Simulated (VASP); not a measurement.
# RbZnBr3 (R-3) in VASP: settings compared

RbZnBr3 is run at these levels: PBEsol, r2SCAN+rVV10; tasks: single point.

Everything below comes from runs of VASP 6.6.1. Logs are shortened: lines on timing, memory, paths and dates and some standing lists are left out, and cuts for length are marked.

### 1 The cell of the first run

The structure is trigonal, space group R-3 (No. 148). Conventional cell: a = 6.992 Å, b = 6.992 Å, c = 22.496 Å, α = 90.00°, β = 90.00°, γ = 120.00°. Within 4.3 Å of Rb (site symmetry 3) lie 6 Br at 3.27 to 3.45 Å and 3 Rb at 4.13 Å and 1 Zn at 4.20 Å. Within 3.5 Å of Zn (site symmetry 3) lie 6 Br at 2.62 to 2.63 Å. Br (site symmetry 1) has 2 Zn at 2.62 to 2.63 Å and 2 Rb at 3.27 to 3.45 Å and 1 Br at 3.37 Å within 3.5 Å.

### 2 Single point, PBEsol

INCAR

```
PREC = Accurate ; ENCUT = 500
EDIFF = 1E-6 ; ISMEAR = -1
SIGMA = 0.03 ; LREAL = F
LASPH = T ; NELM = 120
ALGO = Normal ; ISIF = 2
LWAVE = F ; LCHARG = F
GGA = PS ; NBANDS = 53
GGA_COMPAT = F
```

KPOINTS

```
Automatic mesh
0
Gamma
  4 4 4
```

POSCAR

```
RbZnBr3
1.0
    3.4961947008      2.0185289499      7.4987615366
   -3.4961947008      2.0185289499      7.4987615366
    0.0000000000     -4.0370579050      7.4987615352
Rb Zn Br
2 2 6
Direct
    0.6470836083      0.6470836083      0.6470836083
    0.3529163917      0.3529163917      0.3529163917
    0.8335751258      0.8335751258      0.8335751258
    0.1664248742      0.1664248742      0.1664248742
    0.0425750431      0.8228766308      0.4348254611
    0.8228766308      0.4348254611      0.0425750431
    0.4348254611      0.0425750431      0.8228766308
    0.9574249569      0.1771233692      0.5651745389
    0.1771233692      0.5651745389      0.9574249569
    0.5651745389      0.9574249569      0.1771233692
```

Potentials or basis: VASP PAW PBE potentials, release 64 (Rb_sv, Zn, Br).

Launch:

```bash
cat potpaw_PBE.64/Rb_sv/POTCAR potpaw_PBE.64/Zn/POTCAR potpaw_PBE.64/Br/POTCAR > POTCAR
mpirun -np 1 vasp_std > vasp.out
```

OUTCAR:

```text
PREC = Accurate
   ENCUT = 500
   EDIFF = 1E-6
   ISMEAR = -1
   LREAL = F
   LASPH = T
   NELM = 120
   ISIF = 2
   GGA = PS

 ion  position               nearest neighbor table
   1  0.647  0.647  0.647-  10 3.27   9 3.27   8 3.27   5 3.45   6 3.45   7 3.45   2 4.13   2 4.13
                             2 4.13   3 4.20
   2  0.353  0.353  0.353-   7 3.27   6 3.27   5 3.27   8 3.45   9 3.45  10 3.45   1 4.13   1 4.13
                             1 4.13   4 4.20
   3  0.834  0.834  0.834-   5 2.62   6 2.62   7 2.62   8 2.63  10 2.63   9 2.63   1 4.20
   4  0.166  0.166  0.166-   8 2.62   9 2.62  10 2.62   5 2.63   7 2.63   6 2.63   2 4.20
   5  0.043  0.823  0.435-   3 2.62   4 2.63   2 3.27   1 3.45
   6  0.823  0.435  0.043-   3 2.62   4 2.63   2 3.27   1 3.45
   7  0.435  0.043  0.823-   3 2.62   4 2.63   2 3.27   1 3.45
   8  0.957  0.177  0.565-   4 2.62   3 2.63   1 3.27   2 3.45
   9  0.177  0.565  0.957-   4 2.62   3 2.63   1 3.27   2 3.45
  10  0.565  0.957  0.177-   4 2.62   3 2.63   1 3.27   2 3.45

  LATTYP: Found a trigonal (rhomboedric) cell.
 ALAT       =     8.5164112800
 COS(alpha) =     0.6629394205

  Lattice vectors:

 A1 = (   3.4961947008,   2.0185289499,   7.4987615366)
 A2 = (  -3.4961947008,   2.0185289499,   7.4987615366)
 A3 = (   0.0000000000,  -4.0370579050,   7.4987615352)

Analysis of symmetry for initial positions (statically):
=====================================================================
 Subroutine PRICEL returns:
 Original cell was already a primitive cell.

 Routine SETGRP: Setting up the symmetry group for a
 trigonal (rhombohedral) supercell.

 Subroutine GETGRP returns: Found  6 space group operations
 (whereof  6 operations were pure point group operations)
 out of a pool of 12 trial point group operations.

The static configuration has the point symmetry S_6 .

Analysis of symmetry for dynamics (positions and initial velocities):
=====================================================================
 Subroutine PRICEL returns:
 Original cell was already a primitive cell.

 Routine SETGRP: Setting up the symmetry group for a
 trigonal (rhombohedral) supercell.

 Subroutine GETGRP returns: Found  6 space group operations
 (whereof  6 operations were pure point group operations)
 out of a pool of 12 trial point group operations.

The dynamic configuration has the point symmetry S_6 .

 Subroutine INISYM returns: Found  6 space group operations
 (whereof  6 operations are pure point group operations),
 and found     1 'primitive' translations

----------------------------------------------------------------------------------------

                                     Primitive cell

  volume of cell :     317.5202

  direct lattice vectors                    reciprocal lattice vectors
     3.496194701  2.018528950  7.498761537     0.143012630  0.082568381  0.044451785
    -3.496194701  2.018528950  7.498761537    -0.143012630  0.082568381  0.044451785
     0.000000000 -4.037057905  7.498761535     0.000000000 -0.165136761  0.044451785

  length of vectors
     8.516411280  8.516411280  8.516411280     0.171014944  0.171014944  0.171014944

  position of ions in fractional coordinates (direct lattice)
     0.647083608  0.647083608  0.647083608
     0.352916392  0.352916392  0.352916392
     0.833575126  0.833575126  0.833575126
     0.166424874  0.166424874  0.166424874
     0.042575043  0.822876631  0.434825461
     0.822876631  0.434825461  0.042575043
     0.434825461  0.042575043  0.822876631
     0.957424957  0.177123369  0.565174539
     0.177123369  0.565174539  0.957424957
     0.565174539  0.957424957  0.177123369

  ion indices of the primitive-cell ions
   primitive index   ion index
                 1           1
                 2           2
                 3           3
                 4           4
                 5           5
                 6           6
                 7           7
                 8           8
                 9           9
                10          10

----------------------------------------------------------------------------------------

 KPOINTS: Automatic mesh

Automatic generation of k-mesh.
 Grid dimensions read from file:
 generate k-points for:    4    4    4

 Generating k-lattice:

  Cartesian coordinates                     Fractional coordinates (reciprocal lattice)
     0.035753158  0.020642095  0.011112946     0.250000000  0.000000000  0.000000000
    -0.035753158  0.020642095  0.011112946     0.000000000  0.250000000  0.000000000
     0.000000000 -0.041284190  0.011112946     0.000000000  0.000000000  0.250000000

  Length of vectors
     0.042753736  0.042753736  0.042753736

  Shift w.r.t. Gamma in fractional coordinates (k-lattice)
     0.000000000  0.000000000  0.000000000

 Subroutine IBZKPT returns following result:
 ===========================================

 Found     14 irreducible k-points:

 Following reciprocal coordinates:
            Coordinates               Weight
  0.000000  0.000000  0.000000      1.000000
  0.250000 -0.000000  0.000000      6.000000
  0.500000 -0.000000  0.000000      3.000000
  0.250000  0.250000  0.000000      6.000000
  0.500000  0.250000 -0.000000      6.000000
  0.500000  0.000000 -0.250000      6.000000
 -0.250000  0.250000  0.000000      6.000000
  0.500000  0.500000  0.000000      3.000000
  0.250000  0.250000  0.250000      2.000000
  0.500000  0.250000  0.250000      6.000000
 -0.250000  0.250000  0.250000      6.000000
  0.500000  0.500000  0.250000      6.000000
 -0.250000  0.500000  0.250000      6.000000
  0.500000  0.500000  0.500000      1.000000
   k-points           NKPTS =     14   k-points in BZ     NKDIM =     14   number of bands    NBANDS=     53
   number of dos      NEDOS =    301   number of ions     NIONS =     10
   total plane-waves  NPLWV = 262144
   dimension x,y,z NGX =    64 NGY =   64 NGZ =   64
   dimension x,y,z NGXF=   128 NGYF=  128 NGZF=  128
   ions per type =               2   2   6
   NGX,Y,Z   is equivalent  to a cutoff of  12.49, 12.49, 12.49 a.u.
   NGXF,Y,Z  is equivalent  to a cutoff of  24.99, 24.99, 24.99 a.u.
 SYSTEM =  unknown system
   PREC   = accura    normal or accurate (medium, high low for compatibility)
   ISTART =      0    job   : 0-new  1-cont  2-samecut
   ICHARG =      2    charge: 1-file 2-atom 10-const
   ISPIN  =      1    spin polarized calculation?
   LNONCOLLINEAR =      F non collinear calculations
   LSORBIT =      F    spin-orbit coupling
   LASPH  =      T    aspherical Exc in radial PAW
   ENCUT  =  500.0 eV  36.75 Ry    6.06 a.u.  15.53 15.53 15.53*2*pi/ulx,y,z
   NELM   =    120;   NELMIN=  2; NELMDL= -5     # of ELM steps
   EDIFF  = 0.1E-05   stopping-criterion for ELM
   LREAL  =      F    real-space projection
[... 7 lines left out ...]
   TEBEG  =    0.0;   TEEND  =   0.0 temperature during run
   PSTRESS=    0.0 pullay stress
   NELECT =      84.0000    total number of electrons
   NUPDOWN=      -1.0000    fix difference up-down
   EMIN   =  10.00;   EMAX   =-10.00  energy-range for DOS
   EFERMI =   0.00;   METHOD = LEGACY
   ISMEAR =    -1;   SIGMA  =   0.03  broadening in eV -4-tet -1-fermi 0-gaus
   EFERMI_NEDOS =   21; number of points for ismear=-14 and -15
   IALGO  =     38    algorithm
   IMIX   =      4    mixing-type and parameters
     AMIX     =   0.40;   BMIX     =  1.00
     AMIX_MAG =   1.60;   BMIX_MAG =  1.00
  volume/ion in A,a.u.               =      31.75       214.27
  Fermi-wavevector in a.u.,A,eV,Ry     =   1.050939  1.985987 15.027261  1.104473
  Thomas-Fermi vector in A             =   2.185962
   LORBIT       =      0    0 simple, 1 ext, 2 COOP (PROOUT), +10 PAW based schemes
   GGA     = PS    functional components
   LHFCALC =     F    Hartree Fock is set to
   AEXX    =    0.0000 exact exchange contribution
   IVDW    =     0    specifies the selected vdW correction
   LEPSILON=     F    determine dielectric tensor
   LRPA    =     F    only Hartree local field effects (RPA)
 non-spin polarized calculation
  energy-cutoff  :      500.00
  volume of cell :      317.52
 maximum number of plane-waves:      8104
 NGX is ok and might be reduce to    64
   NGX = 31   NGY = 31   NGZ = 31

 number of electron      84.0000022 magnetization

 Free energy of the ion-electron system (eV)
  ---------------------------------------------------
  ext. energy  EPLUGINS =         0.00000000
  ---------------------------------------------------
  free energy    TOTEN  =       -27.61569143 eV

  energy without entropy =      -27.61569143  energy(sigma->0) =      -27.61569143

 E-fermi :  -0.0489     XC(G=0):  -8.1351

 val. band max:       -0.7682456024   @ k =   0.5000   0.5000   0.5000
 cond. band min:       2.2900966592   @ k =   0.0000   0.0000   0.0000
 fundamental gap:      3.0583422617
 Fermi energy:        -0.0488746634

 k-point     1 :       0.0000    0.0000    0.0000
  band No.  band energies     occupation
      1     -25.7599      2.00000
      2     -25.7297      2.00000
      3     -14.4499      2.00000
      4     -13.9583      2.00000
      5     -13.9063      2.00000
      6     -13.9063      2.00000
[... 45 lines left out ...]
     52       7.1936      0.00000
     53       7.4132      0.00000

 k-point     2 :       0.2500   -0.0000    0.0000
  band No.  band energies     occupation
      1     -25.7560      2.00000
      2     -25.7335      2.00000
      3     -14.3911      2.00000
      4     -13.9885      2.00000
      5     -13.9115      2.00000
      6     -13.9054      2.00000
[... 45 lines left out ...]
     52       6.6834      0.00000
     53       6.9029      0.00000
[... 614 lines left out ...]
     52       6.8390      0.00000
     53       7.0015      0.00000

 k-point    14 :       0.5000    0.5000    0.5000
  band No.  band energies     occupation
      1     -25.7599      2.00000
      2     -25.7297      2.00000
      3     -14.4761      2.00000
      4     -13.9227      2.00000
      5     -13.9017      2.00000
      6     -13.9017      2.00000
[... 45 lines left out ...]
     52       6.9316      0.00000
     53       6.9316      0.00000

------------------------ aborting loop because EDIFF is reached ----------------------------------------

  FORCE on cell =-STRESS in cart. coord.  units (eV):
  Direction    XX          YY          ZZ          XY          YZ          ZX
  --------------------------------------------------------------------------------------
  -------------------------------------------------------------------------------------
  Total        0.1480154      0.1480154      0.1618224      0.0000001     -0.0000000      0.0000000
  in kB        0.7468721      0.7468721      0.8165408      0.0000003     -0.0000000      0.0000000
  external PRESSURE =       0.7700950 kB  Pullay stress =       0.0000000 kB

 VOLUME and BASIS-vectors are now :
 -----------------------------------------------------------------------------
  energy-cutoff  :      500.00
  volume of cell :      317.52
      direct lattice vectors                 reciprocal lattice vectors
     3.496194701  2.018528950  7.498761537     0.143012630  0.082568381  0.044451785
    -3.496194701  2.018528950  7.498761537    -0.143012630  0.082568381  0.044451785
     0.000000000 -4.037057905  7.498761535     0.000000000 -0.165136761  0.044451785

 POSITION                                       TOTAL-FORCE (eV/Angst)
 -----------------------------------------------------------------------------------
      0.00000     -0.00000     14.55698         0.000000      0.000000     -0.001285
      0.00000     -0.00000      7.93931         0.000000     -0.000000      0.001285
      0.00000     -0.00000     18.75234         0.000000     -0.000000      0.001339
      0.00000     -0.00000      3.74394         0.000000      0.000000     -0.001339
     -2.72809     -0.00848      9.75047         0.004496      0.003258     -0.009871
      1.35670      2.36683      9.75047         0.000573     -0.005523     -0.009871
      1.37138     -2.35835      9.75047        -0.005069      0.002265     -0.009871
      2.72809      0.00848     12.74582        -0.004496     -0.003258      0.009871
     -1.35670     -2.36683     12.74582        -0.000573      0.005523      0.009871
     -1.37138      2.35835     12.74582         0.005069     -0.002265      0.009871
 -----------------------------------------------------------------------------------
    total drift:                               -0.000000      0.000000     -0.000000

  FREE ENERGIE OF THE ION-ELECTRON SYSTEM (eV)
  ---------------------------------------------------
  free  energy   TOTEN  =       -27.6156914344 eV

  energy  without entropy=      -27.6156914344  energy(sigma->0) =      -27.61569143
```

It took 14 min on 1 thread of Intel Xeon 8259CL, shared host; peak memory 0.68 GiB.

What came out:

```
Free energy            : -27.6157 eV
Pressure               : 0.1 GPa
Largest force          : 0.011 eV/Å
Band gap on the k mesh : 3.06 eV (least direct gap 3.11 eV)
```

Forces on the atoms (eV/Å):
```
Rb   0.000  0.000 -0.001
Rb   0.000  0.000  0.001
Zn   0.000  0.000  0.001
Zn   0.000  0.000 -0.001
Br   0.004  0.003 -0.010
Br   0.001 -0.006 -0.010
Br  -0.005  0.002 -0.010
Br  -0.004 -0.003  0.010
Br  -0.001  0.006  0.010
Br   0.005 -0.002  0.010
```

Levels at points of the mesh, in eV from the valence-band top:
| k point | band 40 | band 41 | band 42 | band 43 | band 44 | band 45 |
| --- | --- | --- | --- | --- | --- | --- |
| (0.00, 0.00, 0.00) | -0.19 | -0.05 | -0.05 | 3.06 | 4.06 | 5.96 |
| (0.50, 0.00, 0.00) | -0.23 | -0.11 | -0.08 | 4.04 | 4.17 | 5.84 |
| (0.50, 0.50, 0.00) | -0.33 | -0.16 | -0.09 | 4.01 | 4.03 | 6.02 |
| (0.50, 0.50, 0.50) | -0.14 | 0.00 | 0.00 | 3.82 | 3.89 | 5.44 |

Caveat: the PAW data sets were made with another functional, which shifts forces and pressure a little. A k mesh can miss the band edges.

### 3 Single point, r2SCAN+rVV10

This run uses another cell than the first one, of 31.68 Å³/atom.

POSCAR

```
RbZnBr3
1.0
    3.4751452079      2.0063760195      7.5714773956
   -3.4751452079      2.0063760195      7.5714773956
    0.0000000000     -4.0127520442      7.5714773942
Rb Zn Br
2 2 6
Direct
    0.6516930487      0.6516930487      0.6516930487
    0.3483069513      0.3483069513      0.3483069513
    0.8338367499      0.8338367499      0.8338367499
    0.1661632501      0.1661632501      0.1661632501
    0.0551849926      0.8136647743      0.4348150333
    0.8136647743      0.4348150333      0.0551849926
    0.4348150333      0.0551849926      0.8136647743
    0.9448150074      0.1863352257      0.5651849667
    0.1863352257      0.5651849667      0.9448150074
    0.5651849667      0.9448150074      0.1863352257
```

INCAR.step1

```
SYSTEM = RbZnBr3
ALGO     = Normal         ! electronic algorithm
EDIFF    = 1E-5           ! SCF threshold, eV
ENCUT    = 550            ! plane-wave cutoff, eV
GGA      = PE             ! functional
GGA_COMPAT= .FALSE.      
ISMEAR   = -1             ! smearing method
LASPH    = .TRUE.         ! aspherical terms in the spheres
LCHARG   = .FALSE.        ! write CHGCAR
LREAL    = .FALSE.        ! projectors in reciprocal space
LWAVE    = .TRUE.         ! write WAVECAR
NBANDS   = 53             ! bands
NELM     = 120            ! most SCF steps
PREC     = Accurate       ! precision mode
SIGMA    = 0.03           ! smearing width, eV
```

INCAR.step2

```
SYSTEM = RbZnBr3
ALGO     = Normal         ! electronic algorithm
BPARAM   = 11.95        
CPARAM   = 0.0093       
EDIFF    = 1E-6           ! SCF threshold, eV
ENCUT    = 550            ! plane-wave cutoff, eV
GGA_COMPAT= .FALSE.      
ISIF     = 2              ! what is computed and relaxed
ISMEAR   = -1             ! smearing method
ISTART   = 1            
IVDW_NL  = 2            
LASPH    = .TRUE.         ! aspherical terms in the spheres
LCHARG   = .TRUE.         ! write CHGCAR
LELF     = .TRUE.         ! ELF
LMIXTAU  = .TRUE.       
LREAL    = .FALSE.        ! projectors in reciprocal space
LUSE_VDW = .TRUE.       
LVHAR    = .TRUE.       
LWAVE    = .FALSE.        ! write WAVECAR
METAGGA  = R2SCAN         ! meta-GGA
NBANDS   = 53             ! bands
NELM     = 120            ! most SCF steps
PREC     = Accurate       ! precision mode
SIGMA    = 0.03           ! smearing width, eV
```

KPOINTS

```
k-points
0
G
  4 4 4
  0 0 0
```

Potentials or basis: VASP PAW PBE potentials, release 64 (Rb_sv, Zn, Br).

Launch:

```bash
cat potpaw_PBE.64/Rb_sv/POTCAR potpaw_PBE.64/Zn/POTCAR potpaw_PBE.64/Br/POTCAR > POTCAR
cp INCAR.step1 INCAR
mpirun -np 1 vasp_std > vasp.out
cp INCAR.step2 INCAR
mpirun -np 1 vasp_std > vasp.out
```

Wall time 73 min (1 thread of Intel Xeon 8259CL, shared host); peak memory 2 GiB.

It converged, with:

| Item | Value |
| --- | --- |
| Free energy | -135.8800 eV |
| Pressure | 0.1 GPa |
| Largest force | 0.019 eV/Å |
| Band gap on the k mesh | 3.78 eV (least direct gap 3.82 eV) |

Forces on the atoms (eV/Å):
```
Rb   0.000  0.000 -0.003
Rb   0.000  0.000  0.003
Zn   0.000  0.000  0.019
Zn   0.000  0.000 -0.019
Br   0.007  0.007 -0.013
Br   0.003 -0.010 -0.013
Br  -0.010  0.002 -0.013
Br  -0.007 -0.007  0.013
Br  -0.003  0.010  0.013
Br   0.010 -0.002  0.013
```

Levels at points of the mesh, in eV from the valence-band top:
| k point | band 40 | band 41 | band 42 | band 43 | band 44 | band 45 |
| --- | --- | --- | --- | --- | --- | --- |
| (0.00, 0.00, 0.00) | -0.15 | -0.04 | -0.04 | 3.78 | 4.73 | 6.48 |
| (0.50, 0.00, 0.00) | -0.23 | -0.12 | -0.07 | 4.59 | 4.82 | 6.43 |
| (0.50, 0.50, 0.00) | -0.32 | -0.13 | -0.13 | 4.50 | 4.66 | 6.58 |
| (0.50, 0.50, 0.50) | -0.13 | 0.00 | 0.00 | 4.55 | 4.56 | 6.08 |

Caveat: the PAW data sets were made with another functional, which shifts forces and pressure a little.
